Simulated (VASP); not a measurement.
# Yb (P6_3/mmc) in VASP: further runs

Aim: see how the results for Yb move with the level of theory and the settings. Levels: LDA, PBE. Tasks: single point.

Everything below comes from runs of VASP 6.6.1. Logs are shortened: lines on timing, memory, paths and dates and some standing lists are left out, and cuts for length are marked.

### 1 The cell of the first run

The structure is hexagonal, space group P6_3/mmc (No. 194). The conventional cell has a = 3.827 Å, b = 3.827 Å, c = 6.300 Å, α = 90.00°, β = 90.00°, γ = 120.00°. Yb (site symmetry -6m2) has 12 Yb at 3.83 to 3.85 Å within 5.0 Å.

This isn't the form of Yb at room conditions, which is fcc.

### 2 Single point, LDA, collinear spin, ferromagnetic start

The input, INCAR:

```
SYSTEM = Yb
PREC     = Accurate       ! precision mode
ENCUT    = 520            ! plane-wave cutoff, eV
EDIFF    = 1E-6           ! SCF threshold, eV
ISMEAR   = -1             ! smearing method
SIGMA    = 0.05           ! smearing width, eV
LREAL    = .False.        ! projectors in reciprocal space
LASPH    = .True.         ! aspherical terms in the spheres
NELM     = 150            ! most SCF steps
ALGO     = Normal         ! electronic algorithm
ISIF     = 2              ! what is computed and relaxed
LWAVE    = .False.        ! write WAVECAR
LCHARG   = .True.         ! write CHGCAR
ISPIN    = 2              ! spin polarisation
MAGMOM   = 1 1            ! initial moments
LORBIT   = 11             ! projections on sites
LMAXMIX  = 6              ! l up to which the mixer works
GGA      = CA             ! functional
LELF     = .True.         ! ELF
LVHAR    = .True.       
NBANDS   = 35             ! bands
```

The input, KPOINTS:

```
regular mesh
0
Gamma
  8 8 4
  0 0 0
```

The input, POSCAR:

```
Yb
1.0
    3.8274624909      0.0000000000      0.0000000000
   -1.9137312454      3.3146797491      0.0000000000
    0.0000000000      0.0000000000      6.2995934742
Yb
2
Direct
    0.6666666667      0.3333333333      0.7500000000
    0.3333333333      0.6666666667      0.2500000000
```

Potentials or basis: VASP PAW PBE potentials, release 64 (Yb).

Run with:

```console
$ cat potpaw_PBE.64/Yb/POTCAR > POTCAR
$ mpirun -np 1 vasp_std > vasp.out
```

OUTCAR:

```text
SYSTEM = Yb
   PREC = Accurate
   ENCUT = 520
   EDIFF = 1E-6
   ISMEAR = -1
   LREAL = .False.
   LASPH = .True.
   NELM = 150
   ISIF = 2
   ISPIN = 2
   LORBIT = 11
   GGA = CA

 ion  position               nearest neighbor table
   1  0.667  0.333  0.750-
   2  0.333  0.667  0.250-

  LATTYP: Found a hexagonal cell.
 ALAT       =     3.8274624909
 C/A-ratio  =     1.6458929354

  Lattice vectors:

 A1 = (   3.8274624909,   0.0000000000,   0.0000000000)
 A2 = (  -1.9137312454,   3.3146797491,   0.0000000000)
 A3 = (   0.0000000000,   0.0000000000,   6.2995934742)

Analysis of symmetry for initial positions (statically):
=====================================================================
 Subroutine PRICEL returns:
 Original cell was already a primitive cell.

 Routine SETGRP: Setting up the symmetry group for a
 hexagonal supercell.

 Subroutine GETGRP returns: Found 24 space group operations
 (whereof 12 operations were pure point group operations)
 out of a pool of 24 trial point group operations.

The static configuration has the point symmetry D_3d.
 The point group associated with its full space group is D_6h.

Analysis of symmetry for dynamics (positions and initial velocities):
=====================================================================
 Subroutine PRICEL returns:
 Original cell was already a primitive cell.

 Routine SETGRP: Setting up the symmetry group for a
 hexagonal supercell.

 Subroutine GETGRP returns: Found 24 space group operations
 (whereof 12 operations were pure point group operations)
 out of a pool of 24 trial point group operations.

The dynamic configuration has the point symmetry D_3d.
 The point group associated with its full space group is D_6h.

Analysis of structural, dynamic, and magnetic symmetry:
=====================================================================
 Subroutine PRICEL returns:
 Original cell was already a primitive cell.

 Routine SETGRP: Setting up the symmetry group for a
 hexagonal supercell.

 Subroutine GETGRP returns: Found 24 space group operations
 (whereof 12 operations were pure point group operations)
 out of a pool of 24 trial point group operations.

The overall configuration has the point symmetry D_3d.
 The point group associated with its full space group is D_6h.

 Subroutine INISYM returns: Found 24 space group operations
[... 118 lines left out ...]
  volume/ion in A,a.u.               =      39.96       269.67
  Fermi-wavevector in a.u.,A,eV,Ry     =   1.381233  2.610152 25.957251  1.907804
  Thomas-Fermi vector in A             =   2.506036
   LORBIT       =     11    0 simple, 1 ext, 2 COOP (PROOUT), +10 PAW based schemes
   GGA     = CA    functional components
   LHFCALC =     F    Hartree Fock is set to
   AEXX    =    0.0000 exact exchange contribution
   IVDW    =     0    specifies the selected vdW correction
   LEPSILON=     F    determine dielectric tensor
   LRPA    =     F    only Hartree local field effects (RPA)
 spin polarized calculation
  energy-cutoff  :      520.00
  volume of cell :       79.92
 maximum number of plane-waves:      2176
   NGX = 15   NGY = 15   NGZ = 23

 number of electron      47.9999988 magnetization      -0.0010323

 number of electron      47.9999988 magnetization       0.0031802

 Free energy of the ion-electron system (eV)
  ---------------------------------------------------
  ext. energy  EPLUGINS =         0.00000000
  ---------------------------------------------------
  free energy    TOTEN  =        -8.00221152 eV

  energy without entropy =       -7.97167788  energy(sigma->0) =       -7.98694470

 E-fermi :   0.9846     XC(G=0):  -9.2865

 val. band max:        0.9740681895   @ k =   0.5000   0.0000   0.0000
 cond. band min:       0.9945132030   @ k =   0.2500   0.1250   0.0000
 fundamental gap:      0.0204450135
 Fermi energy:         0.9845669952

 spin component 1

 k-point     1 :       0.0000    0.0000    0.0000
  band No.  band energies     occupation
      1     -50.5326      1.00000
      2     -50.5227      1.00000
      3     -23.2040      1.00000
      4     -22.9933      1.00000
      5     -22.9933      1.00000
      6     -22.9664      1.00000
[... 901 lines left out ...]
     34       6.5096      0.00000
     35       8.1545      0.00000

 [... further k-points ...]

 spin component 2

 k-point     1 :       0.0000    0.0000    0.0000
  band No.  band energies     occupation
      1     -50.5325      1.00000
      2     -50.5226      1.00000
      3     -23.2035      1.00000
      4     -22.9934      1.00000
      5     -22.9934      1.00000
      6     -22.9659      1.00000
[... 901 lines left out ...]
     34       6.5098      0.00000
     35       8.1549      0.00000

 [... further k-points ...]

------------------------ aborting loop because EDIFF is reached ----------------------------------------

  FORCE on cell =-STRESS in cart. coord.  units (eV):
  Direction    XX          YY          ZZ          XY          YZ          ZX
  --------------------------------------------------------------------------------------
  -------------------------------------------------------------------------------------
  Total       -1.2288991     -1.2288991     -1.3683834     -0.0000000     -0.0000000      0.0000000
  in kB      -24.6355228    -24.6355228    -27.4317393     -0.0000000     -0.0000000      0.0000000
  external PRESSURE =     -25.5675950 kB  Pullay stress =       0.0000000 kB

 VOLUME and BASIS-vectors are now :
 -----------------------------------------------------------------------------
  energy-cutoff  :      520.00
  volume of cell :       79.92
      direct lattice vectors                 reciprocal lattice vectors
     3.827462491  0.000000000  0.000000000     0.261269706  0.150844135  0.000000000
    -1.913731245  3.314679749  0.000000000     0.000000000  0.301688270  0.000000000
     0.000000000  0.000000000  6.299593474     0.000000000  0.000000000  0.158740402

 POSITION                                       TOTAL-FORCE (eV/Angst)
 -----------------------------------------------------------------------------------
      1.91373      1.10489      4.72470         0.000000     -0.000000      0.000000
     -0.00000      2.20979      1.57490        -0.000000      0.000000      0.000000
 -----------------------------------------------------------------------------------
    total drift:                                0.000000     -0.000000      0.000000

  FREE ENERGIE OF THE ION-ELECTRON SYSTEM (eV)
  ---------------------------------------------------
  free  energy   TOTEN  =        -8.0022115202 eV

  energy  without entropy=       -7.9716778763  energy(sigma->0) =       -7.98694470

 total charge

# of ion       s       p       d       f       tot
--------------------------------------------------
    1        2.222   5.935   0.219  13.649  22.026
    2        2.222   5.935   0.219  13.649  22.026
--------------------------------------------------
tot          4.445  11.871   0.439  27.297  44.052

 magnetization (x)

# of ion       s       p       d       f       tot
--------------------------------------------------
    1       -0.000   0.000   0.000   0.000   0.000
    2       -0.000   0.000   0.000   0.000   0.000
--------------------------------------------------
tot         -0.000   0.000   0.000   0.000   0.001
```

OSZICAR:

```text
N       E                     dE             d eps       ncg     rms          rms(c)
DAV:   1     0.337130891286E+03    0.33713E+03   -0.15198E+04  6198   0.878E+03
DAV:   2     0.639701335370E+02   -0.27316E+03   -0.25277E+03  5850   0.876E+02
[... 13 lines left out ...]
DAV:  56    -0.800219902418E+01   -0.11413E-03   -0.73674E-05  6041   0.404E-01    0.235E+00
DAV:  57    -0.800223419795E+01   -0.35174E-04   -0.39919E-05  7436   0.284E-01    0.234E+00
DAV:  58    -0.800222875125E+01    0.54467E-05   -0.12357E-05  5306   0.226E-01    0.224E+00
DAV:  59    -0.800221544209E+01    0.13309E-04   -0.12354E-05  6330   0.275E-01    0.174E+00
DAV:  60    -0.800221162897E+01    0.38131E-05   -0.34059E-06  4876   0.589E-02    0.147E+00
DAV:  61    -0.800221152016E+01    0.10880E-06   -0.75503E-06  5008   0.123E-01
   1 F= -.80022115E+01 E0= -.79869447E+01  d E =-.305336E-01  mag=     0.0011
```

It took 5.9 min on 1 thread of AMD EPYC 9R45 (Zen 5), shared host; peak memory 0.24 GiB.

What came out:

- Free energy: -8.0022 eV
- Pressure: -2.6 GPa
- Band gap on the k mesh: zero (filled and empty bands overlap)
- Net moment: 0.00 μB per cell
- Valence electrons inside the program's atomic spheres: Yb 22.03

Levels at points of the mesh, in eV from the Fermi level:
Spin up:
```csv
k point,band 20,band 21,band 22,band 23,band 24,band 25,band 26,band 27,band 28,band 29
"(0.00, 0.00, 0.00)",-0.35,-0.32,-0.32,-0.29,-0.29,0.23,2.56,2.63,2.63,3.13
"(0.50, 0.00, 0.00)",-0.33,-0.33,-0.31,-0.30,-0.30,-0.01,0.20,1.57,2.21,2.50
"(0.00, 0.00, 0.50)",-0.31,-0.31,-0.31,-0.29,-0.29,1.42,1.42,2.61,2.61,2.61
"(0.50, 0.00, 0.50)",-0.35,-0.32,-0.32,-0.32,-0.32,0.38,0.38,1.51,1.51,3.56
```
Spin down:
```csv
k point,band 21,band 22,band 23,band 24,band 25,band 26,band 27,band 28
"(0.00, 0.00, 0.00)",-0.32,-0.32,-0.29,-0.29,0.23,2.56,2.63,2.63
"(0.50, 0.00, 0.00)",-0.32,-0.31,-0.30,-0.30,-0.01,0.20,1.57,2.21
"(0.00, 0.00, 0.50)",-0.31,-0.31,-0.29,-0.29,1.42,1.42,2.61,2.61
"(0.50, 0.00, 0.50)",-0.32,-0.32,-0.32,-0.32,0.39,0.39,1.51,1.51
```

Caveat: the PAW data sets were made with another functional, which shifts forces and pressure a little; spin-orbit coupling is left out, which moves the levels of the heavy elements.

### 3 Single point, LDA, collinear spin, ferromagnetic start

This run uses another cell than the first one, of 40.79 Å³/atom.

The input, INCAR:

```
SYSTEM = Yb
PREC     = Accurate       ! precision mode
ENCUT    = 520            ! plane-wave cutoff, eV
EDIFF    = 1E-7           ! SCF threshold, eV
ISMEAR   = -1             ! smearing method
SIGMA    = 0.05           ! smearing width, eV
LREAL    = .FALSE.        ! projectors in reciprocal space
LASPH    = .TRUE.         ! aspherical terms in the spheres
NELM     = 150            ! most SCF steps
ALGO     = Fast           ! electronic algorithm
ISIF     = 2              ! what is computed and relaxed
LWAVE    = .FALSE.        ! write WAVECAR
LCHARG   = .TRUE.         ! write CHGCAR
ISPIN    = 2              ! spin polarisation
MAGMOM   = 1 1            ! initial moments
LORBIT   = 11             ! projections on sites
LMAXMIX  = 6              ! l up to which the mixer works
GGA      = CA             ! functional
LELF     = .TRUE.         ! ELF
LVHAR    = .TRUE.       
NBANDS   = 35             ! bands
```

The input, KPOINTS:

```
Automatic mesh
0
G
  8 8 4
  0 0 0
```

The input, POSCAR:

```
Yb
1.0
    3.8538596181      0.0000000000      0.0000000000
   -1.9269298090      3.3375403318      0.0000000000
    0.0000000000      0.0000000000      6.3430403194
Yb
2
Direct
    0.6666666667      0.3333333333      0.7500000000
    0.3333333333      0.6666666667      0.2500000000
```

Potentials or basis: VASP PAW PBE potentials, release 64 (Yb).

Run with:

```console
$ cat potpaw_PBE.64/Yb/POTCAR > POTCAR
$ mpirun -np 1 vasp_std > vasp.out
```

It took 7.8 min on 1 thread of AMD EPYC 9R45 (Zen 5), shared host; peak memory 0.25 GiB.

It converged, with:

| Property | Result |
| --- | --- |
| Free energy | -7.9553 eV |
| Pressure | -5.3 GPa |
| Band gap on the k mesh | zero (filled and empty bands overlap) |
| Net moment | 0.00 μB per cell |
| Valence electrons inside the program's atomic spheres | Yb 22.02 |

Stress tensor (GPa, compression positive):
```
-5.27  0.00  0.00
 0.00 -5.27  0.00
 0.00  0.00 -5.42
```

Levels at points of the mesh, in eV from the Fermi level:
Spin up:
```
           k point  band 20  band 21  band 22  band 23  band 24  band 25  band 26  band 27  band 28  band 29
(0.00, 0.00, 0.00)    -0.35    -0.32    -0.32    -0.30    -0.29     0.20     2.54     2.61     2.61     3.09
(0.50, 0.00, 0.00)    -0.33    -0.33    -0.32    -0.30    -0.30     0.01     0.20     2.17     2.48     2.95
(0.00, 0.00, 0.50)    -0.31    -0.31    -0.31    -0.29    -0.29     1.53     1.59     2.59     2.59     2.59
(0.50, 0.00, 0.50)    -0.35    -0.33    -0.33    -0.32    -0.32     0.36     0.36     1.66     1.85     3.52
```
Spin down:
```
           k point  band 21  band 22  band 23  band 24  band 25  band 26  band 27  band 28
(0.00, 0.00, 0.00)    -0.32    -0.32    -0.30    -0.29     0.20     2.54     2.61     2.61
(0.50, 0.00, 0.00)    -0.33    -0.31    -0.30    -0.30     0.01     0.20     1.72     2.17
(0.00, 0.00, 0.50)    -0.31    -0.31    -0.29    -0.29     1.51     1.57     2.59     2.59
(0.50, 0.00, 0.50)    -0.32    -0.32    -0.32    -0.32     0.36     0.36     1.60     1.68
```

Caveat: the cell stands under tension; the PAW data sets were made with another functional, which shifts forces and pressure a little; spin-orbit coupling is left out, which moves the levels of the heavy elements. The state reached can hang on the start; a lower one may exist.

### 4 Single point, PBE, collinear spin, ferromagnetic start

This run uses another cell than the first one, of 41.63 Å³/atom.

The input, INCAR:

```
ALGO = All ; EDIFF = 1E-6
ENCUT = 690 ; GGA = PE
GGA_COMPAT = F ; ISEARCH = 1
ISIF = 2 ; ISMEAR = 0
ISPIN = 2 ; KPAR = 4
LASPH = T ; LCHARG = F
LMAXMIX = 6 ; LORBIT = 11
LREAL = F ; LWAVE = F
MAGMOM = 1 1 ; NBANDS = 35
NELM = 300 ; PREC = Accurate
SIGMA = 0.1
```

The input, KPOINTS:

```
k-points
0
Gamma
  8 8 4
```

The input, POSCAR:

```
Yb
1.0
    3.8799000000      0.0000000000      0.0000000000
   -1.9399500000      3.3600919641      0.0000000000
    0.0000000000      0.0000000000      6.3859000000
Yb
2
Direct
    0.6666666667      0.3333333333      0.7500000000
    0.3333333333      0.6666666667      0.2500000000
```

Run with:

```console
$ cat potpaw_PBE.64/Yb/POTCAR > POTCAR
$ mpirun -np 4 vasp_std > vasp.out
```

Wall time 8.7 min (4 MPI ranks of Intel Xeon Platinum 8375C at 2.90GHz (Ice Lake), shared host); peak memory 0.63 GiB.

The run converged. Its results:

* Free energy: -7.0289 eV
* Pressure: -2.4 GPa
* Band gap on the k mesh: zero (filled and empty bands overlap)
* Net moment: 0.00 μB per cell
* Valence electrons inside the program's atomic spheres: Yb 22.05

Levels at points of the mesh, in eV from the Fermi level:
Spin up:
| k point | band 20 | band 21 | band 22 | band 23 | band 24 | band 25 | band 26 | band 27 | band 28 | band 29 |
| --- | --- | --- | --- | --- | --- | --- | --- | --- | --- | --- |
| (0.00, 0.00, 0.00) | -0.29 | -0.27 | -0.27 | -0.25 | -0.24 | 0.10 | 2.65 | 2.71 | 2.71 | 3.20 |
| (0.50, 0.00, 0.00) | -0.27 | -0.27 | -0.26 | -0.25 | -0.25 | 0.05 | 0.23 | 1.54 | 2.19 | 2.58 |
| (0.00, 0.00, 0.50) | -0.26 | -0.26 | -0.26 | -0.24 | -0.24 | 1.46 | 1.46 | 2.70 | 2.70 | 2.70 |
| (0.50, 0.00, 0.50) | -0.29 | -0.26 | -0.26 | -0.26 | -0.26 | 0.31 | 0.31 | 1.54 | 1.54 | 3.59 |
Spin down:
```tsv
k point	band 20	band 21	band 22	band 23	band 24	band 25	band 26	band 27	band 28	band 29
(0.00, 0.00, 0.00)	-0.29	-0.27	-0.27	-0.25	-0.24	0.10	2.65	2.71	2.71	3.20
(0.50, 0.00, 0.00)	-0.27	-0.27	-0.26	-0.25	-0.25	0.05	0.23	1.54	2.19	2.58
(0.00, 0.00, 0.50)	-0.26	-0.26	-0.26	-0.24	-0.24	1.46	1.46	2.70	2.70	2.70
(0.50, 0.00, 0.50)	-0.29	-0.26	-0.26	-0.26	-0.26	0.31	0.31	1.54	1.54	3.59
```

Caveat: spin-orbit coupling is left out, which moves the levels of the heavy elements. The state reached can hang on the start; a lower one may exist.

### 5 The runs side by side

| level | cell | cutoff (eV) | smearing | second try | gap on the mesh (eV) | pressure (GPa) | moment (μB) |
| --- | --- | --- | --- | --- | --- | --- | --- |
| LDA | a = 3.827, b = 3.827, c = 6.300 Å, angles 90.0, 90.0, 120.0°, 2 atoms | 520 | fermi-dirac 0.05 eV | - | none | -2.6 | 0.00 |
| LDA | a = 3.854, b = 3.854, c = 6.343 Å, angles 90.0, 90.0, 120.0°, 2 atoms | 520 | fermi-dirac 0.05 eV | - | none | -5.3 | 0.00 |
| PBE | a = 3.880, b = 3.880, c = 6.386 Å, angles 90.0, 90.0, 120.0°, 2 atoms | 690 | gaussian 0.1 eV | not_converged | none | -2.4 | 0.00 |

Alike in all rows: task single point; potentials or basis VASP PAW PBE potentials, release 64 (Yb); spin collinear, ferromagnetic start; k mesh 8 × 8 × 4.

Caveats: spin-orbit coupling is left out, which moves the levels of the heavy elements; the PAW data sets were made with another functional, which shifts forces and pressure a little (at least some runs); the cell stands under tension (at least some runs).

Total energies depend on the potentials used, so only differences within one code and one set of settings carry meaning.

The gap in the log of VASP goes by the Fermi energy; the results here count the filled bands.